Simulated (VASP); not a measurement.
Here is a VASP 6.6.1 calculation.

INCAR

```
SYSTEM = WS2
PREC = Accurate ; ENCUT = 520
EDIFF = 1E-6 ; ISMEAR = 0
SIGMA = 0.02 ; LREAL = .False.
LASPH = .True. ; NELM = 60
ALGO = Normal ; ISIF = 2
LWAVE = .False. ; LCHARG = .False.
GGA = PS ; NBANDS = 20
```

KPOINTS

```
Automatic mesh
0
Gamma
  12 12 2
  0 0 0
```

Contents of POSCAR:

```
WS2
1.0
    3.1457762274      0.0000000000      0.0000000000
   -1.5728881137      2.7243221276      0.0000000000
    0.0000000000      0.0000000000     16.4448184299
W S
1 2
Direct
    0.3333333333      0.6666666667      0.0000000000
    0.6666666667      0.3333333333      0.9047273921
    0.6666666667      0.3333333333      0.0952726079
```

Potentials or basis: VASP PAW PBE potentials, release 64 (W_sv, S).

Run with:

```bash
$ cat potpaw_PBE.64/W_sv/POTCAR potpaw_PBE.64/S/POTCAR > POTCAR
$ mpirun -np 1 vasp_std > vasp.out
```

Task: What does it give for the largest force?

Result: 0.024 eV/Å.

Task: Estimate the band gap on the k mesh.

Result: 1.94 eV.

Forces in eV/Å, atoms in the order of the input:
```
W    0.000  0.000  0.000
S    0.000  0.000 -0.024
S    0.000  0.000  0.024
```

Caveat: the cell differs from its parent crystal (strain along c alone, the other axes held: -3.0 %, then relaxed in part); there is no dipole correction, which matters where the two faces differ; the PAW data sets were made with another functional, which shifts forces and pressure a little; spin-orbit coupling is left out, which moves the levels of the heavy elements.

The PBEsol single point behind this (3 atoms in its input) needed 5.8 min of wall time on one MPI rank of AMD EPYC 7R43 (Zen 3). The host was shared with other jobs.
